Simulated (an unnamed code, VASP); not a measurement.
# One calculation of HfTe2W2, two programs

```xyz
5
Lattice="4.5789 0.0000 0.0000 -2.2894 3.9654 0.0000 0.0000 0.0000 7.4701" Properties=species:S:1:pos:R:3 pbc="T T T"
Hf    0.0000    0.0000    0.0000
Te    2.2894    1.3218    2.0358
Te    0.0000    2.6436    5.4344
W     2.2894    1.3218    6.7690
W     0.0000    2.6436    0.7012
```

Change from the starting cell: species swapped into the SrAl2Ge2 type (P-3m1, No. 164).

Alike in both runs: functional PBE; k mesh 12 × 12 × 6; occupations gaussian, width 0.1 eV; no spin polarisation.

The unnamed code relaxed the structure, and its values are those at the end. VASP's run is a single point on that final structure, the one shown.

|  | VASP | unnamed code |
| --- | --- | --- |
| version | VASP 6.6.1 | unnamed code |
| potentials or method | VASP PAW PBE potentials, release 64 (Hf_pv, Te, W_sv) | scalar-relativistic, plane waves, PAW |
| plane-wave cutoff (eV) | 520 | 420 |
| valence electrons in the cell | 50 | 86 |

```tsv
	VASP	unnamed code	unnamed code less VASP
gap on the k mesh at the Fermi level (eV)	none	none	-
pressure (GPa)	-0.1	0.0	+0.11
rms of the force components (eV/Å)	0.008	0.001	-0.0064
```

A gap of «none» marks a metal or a gap that the smearing closes. With one functional, cell and mesh, what is left measures potentials, basis and numerics. VASP's potentials hold 50 valence electrons a cell and the unnamed code's 86, so a difference there can come from the potentials and not from the codes.

Neither program's run includes spin-orbit coupling.

How long it took:

- unnamed code: 6.4 min of wall time on 1 thread of an Intel Xeon Platinum 8259CL (Skylake/Cascade Lake), started by `dft run input.yaml --threads 1 --pin off --max-ram 2560MiB --backend cpu --events-out ev --progress --plain --runs-dir out`.

Each run was timed once on a host shared with other jobs, which can slow it. The unnamed code's time covers its whole relaxation, of 10 steps. The unnamed code was a development build.
